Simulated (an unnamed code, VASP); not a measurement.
## Yb in VASP and in the unnamed code

```
CELL_PARAMETERS angstrom
3.54590 0.00000 0.00000
0.00000 3.54590 0.00000
0.00000 0.00000 3.54590
ATOMIC_POSITIONS crystal
Yb 0.00000 0.00000 0.00000
```

Alike in both runs: task relaxation of cell and atoms; functional PBEsol; k mesh 9 × 9 × 9; occupations fermi-dirac, width 0.1 eV; no spin polarisation.

|  | VASP | unnamed code |
| --- | --- | --- |
| version | VASP 6.6.1 | unnamed code |
| potentials or method | VASP PAW PBE potentials, release 64 (Yb), cutoff 600 eV | plane waves (420 eV) with PAW, scalar-relativistic |
| valence electrons in the cell | 24 | 24 |

|  | VASP | unnamed code | unnamed code less VASP |
| --- | --- | --- | --- |
| relaxed volume (Å³/atom) | 33.88 | 34.32 | +0.436 |
| relaxed cell length with the largest relative difference (Å) | 3.236 | 3.250 | +0.0138 |

VASP's potentials were made for PBE, not for PBEsol, and the unnamed code warns of the same on its side.

Neither program's run includes spin-orbit coupling. Noted on VASP's run: the volume moved by over 15 %.

Cost of the runs:

- unnamed code: 6.4 s of wall time on 2 threads of an Intel Xeon Platinum 8488C (Sapphire Rapids), started by `dft run input.yaml --threads 2 --pin off --max-ram 5120MiB --backend cpu --events-out ev --progress --plain --runs-dir out`.

Each run was timed once on a host shared with other jobs, which can slow it. The unnamed code's time covers its whole relaxation, of 8 steps. The unnamed code was a development build. These times show the scale of the cost.
